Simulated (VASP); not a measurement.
# Li (P6_3/mmc) in VASP: notebook, part 2 of 2

VASP 6.6.1. Earlier steps stand in the parts before.

**6. Single point, LDA**

INCAR

```
SYSTEM = Li
PREC = Accurate ; ENCUT = 520
EDIFF = 1E-6 ; ISMEAR = -1
SIGMA = 0.08 ; LREAL = .FALSE.
LASPH = .TRUE. ; NELM = 100
ALGO = Normal ; ISIF = 2
LWAVE = .FALSE. ; LCHARG = .FALSE.
NBANDS = 14
```

KPOINTS

```
Automatic mesh
0
G
  10 10 6
  0 0 0
```

POSCAR

```
Li
1.0
    2.7837059280      0.0000000000      0.0000000000
   -1.3918529640      2.4107600503      0.0000000000
    0.0000000000      0.0000000000      8.8264949638
Li
4
Direct
    0.0000000000      0.0000000000      0.0000000000
    0.0000000000      0.0000000000      0.5000000000
    0.3333333333      0.6666666667      0.2500000000
    0.6666666667      0.3333333333      0.7500000000
```

Potentials or basis: VASP PAW LDA potentials, release 64 (Li_sv).

Launch:

```console
$ cat potpaw_LDA.64/Li_sv/POTCAR > POTCAR
$ mpirun -np 1 vasp_std > vasp.out
```

OUTCAR:

```text
SYSTEM = Li
   PREC = Accurate
   ENCUT = 520
   EDIFF = 1E-6
   ISMEAR = -1
   LREAL = .FALSE.
   LASPH = .TRUE.
   NELM = 100
   ISIF = 2

 ion  position               nearest neighbor table
   1  0.000  0.000  0.000-
   2  0.000  0.000  0.500-
   3  0.333  0.667  0.250-
   4  0.667  0.333  0.750-

  LATTYP: Found a hexagonal cell.
 ALAT       =     2.7837059280
 C/A-ratio  =     3.1707713358

  Lattice vectors:

 A1 = (   2.7837059280,   0.0000000000,   0.0000000000)
 A2 = (  -1.3918529640,   2.4107600503,   0.0000000000)
 A3 = (   0.0000000000,   0.0000000000,   8.8264949638)

Analysis of symmetry for initial positions (statically):
=====================================================================
 Subroutine PRICEL returns:
 Original cell was already a primitive cell.

 Routine SETGRP: Setting up the symmetry group for a
 hexagonal supercell.

 Subroutine GETGRP returns: Found 24 space group operations
 (whereof 12 operations were pure point group operations)
 out of a pool of 24 trial point group operations.

The static configuration has the point symmetry D_3d.
[... 184 lines left out ...]
      9       6.0503      0.00000
     10      12.0617      0.00000
     11      12.0722      0.00000
     12      16.5217      0.00000
     13      16.5217      0.00000
     14      17.2629      0.00000
[... 377 lines left out ...]
      1     -43.4804      2.00000
      2     -43.4725      2.00000
      3     -43.4660      2.00000
      4     -43.4581      2.00000
      5       1.2156      1.97962
      6       1.9126      0.03145
      7       2.5501      0.00001
      8       3.5760      0.00000
      9       6.1441      0.00000
     10       6.4503      0.00000
     11       7.1551      0.00000
     12       8.9812      0.00000
     13       9.1273      0.00000
     14      10.4547      0.00000

 [... further k-points ...]

------------------------ aborting loop because EDIFF is reached ----------------------------------------

  FORCE on cell =-STRESS in cart. coord.  units (eV):
  Direction    XX          YY          ZZ          XY          YZ          ZX
  --------------------------------------------------------------------------------------
  -------------------------------------------------------------------------------------
  Total        2.0111107      2.0111107      2.0134757      0.0000000     -0.0000000      0.0000000
  in kB       54.3977508     54.3977508     54.4617195      0.0000000     -0.0000000      0.0000000
  external PRESSURE =      54.4190737 kB  Pullay stress =       0.0000000 kB

 VOLUME and BASIS-vectors are now :
 -----------------------------------------------------------------------------
  energy-cutoff  :      520.00
  volume of cell :       59.23
      direct lattice vectors                 reciprocal lattice vectors
     2.783705928  0.000000000  0.000000000     0.359233348  0.207403470  0.000000000
    -1.391852964  2.410760050  0.000000000     0.000000000  0.414806940  0.000000000
     0.000000000  0.000000000  8.826494964     0.000000000  0.000000000  0.113295255

 POSITION                                       TOTAL-FORCE (eV/Angst)
 -----------------------------------------------------------------------------------
      0.00000      0.00000      0.00000         0.000000      0.000000      0.000000
      0.00000      0.00000      4.41325        -0.000000      0.000000      0.000000
     -0.00000      1.60717      2.20662         0.000000     -0.000000     -0.000000
      1.39185      0.80359      6.61987        -0.000000      0.000000     -0.000000
 -----------------------------------------------------------------------------------
    total drift:                               -0.000000      0.000000      0.000000

  FREE ENERGIE OF THE ION-ELECTRON SYSTEM (eV)
  ---------------------------------------------------
  free  energy   TOTEN  =        -7.9625424874 eV

  energy  without entropy=       -7.9275818189  energy(sigma->0) =       -7.94506215
```

OSZICAR:

```text
N       E                     dE             d eps       ncg     rms          rms(c)
DAV:   1     0.459091298843E+02    0.45909E+02   -0.49450E+03  1568   0.845E+02
DAV:   2     0.235010257583E+01   -0.43559E+02   -0.41788E+02  1956   0.193E+02
DAV:   3    -0.776806859324E+01   -0.10118E+02   -0.99700E+01  2984   0.493E+01
DAV:   4    -0.795276711611E+01   -0.18470E+00   -0.18460E+00  2004   0.119E+01
DAV:   5    -0.795740047429E+01   -0.46334E-02   -0.46330E-02  2530   0.151E+00    0.639E-01
DAV:   6    -0.795998429922E+01   -0.25838E-02   -0.29852E-03  2802   0.293E-01    0.420E-01
DAV:   7    -0.796260521303E+01   -0.26209E-02   -0.84342E-03  3006   0.433E-01    0.745E-02
DAV:   8    -0.796253610852E+01    0.69105E-04   -0.23151E-04  2330   0.137E-01    0.109E-02
DAV:   9    -0.796254245473E+01   -0.63462E-05   -0.71683E-05  2262   0.602E-02    0.722E-03
DAV:  10    -0.796254248743E+01   -0.32705E-07   -0.12359E-06  1798   0.928E-03
   1 F= -.79625425E+01 E0= -.79450622E+01  d E =-.349607E-01
```

stdout:

```text
POSCAR found type information on POSCAR Li
 POSCAR found :  1 types and       4 ions
 scaLAPACK will be used
 LDA part: xc-table for (Slater(with rela. corr.)+CA(PZ))
 , standard interpolation
 POSCAR, INCAR and KPOINTS ok, starting setup
 FFT: planning ... GRIDC
 FFT: planning ... GRID_SOFT
 FFT: planning ... GRID
 WAVECAR not read
 entering main loop
```

Run time: 18 s. Hardware: 1 thread of Intel Xeon 8481C, shared host; peak memory 0.17 GiB.

What came out:

- Free energy: -7.9625 eV
- Band gap on the k mesh: zero (bands 6 and 7 overlap by 4.23 eV)

Levels at points of the mesh, in eV from the Fermi level:
```tsv
k point	band 4	band 5	band 6	band 7	band 8	band 9
(0.00, 0.00, 0.00)	-45.05	-3.79	-2.56	-2.56	0.05	4.47
(0.50, 0.00, 0.00)	-45.04	-0.23	0.58	0.68	1.55	4.51
(0.00, 0.00, 0.50)	-45.06	-3.48	-3.48	-1.08	-1.08	6.47
(0.50, 0.00, 0.50)	-45.04	0.01	0.01	1.29	1.29	4.79
```

Caveat: the cutoff is under 1.25 times the usual one of these potentials, so pressure, stress and relaxed cells hold a basis-set (Pulay) error.

**7. Overview**

```csv
task,cell,k mesh,cutoff (eV),gap on the mesh (eV)
relaxation of cell and atoms,"relaxed to 5.6 GPa from a = 3.638, b = 3.638, c = 5.167 Å, angles 90.0, 90.0, 120.0°, 4 atoms, atomic positions A",10 × 10 × 6,600,none
single point,"a = 2.752, b = 2.752, c = 4.521 Å, angles 90.0, 90.0, 120.0°, 2 atoms, atomic positions B",16 × 16 × 9,520,none
single point,"a = 2.784, b = 2.784, c = 8.826 Å, angles 90.0, 90.0, 120.0°, 4 atoms, atomic positions A",10 × 10 × 6,520,none
```

Alike in all rows: level LDA; potentials or basis VASP PAW LDA potentials, release 64 (Li_sv); no spin polarisation; smearing fermi-dirac 0.08 eV.

Caveats: the cutoff is under 1.25 times the usual one of these potentials, so pressure, stress and relaxed cells hold a basis-set (Pulay) error; the cell is relaxed towards a set pressure, so the run minimises the enthalpy, not the energy (at least some runs); a cell axis changed by over 15 % at a fixed basis, so the end point is rough (at least some runs).

Absolute energies hang on the potentials; compare differences alone.
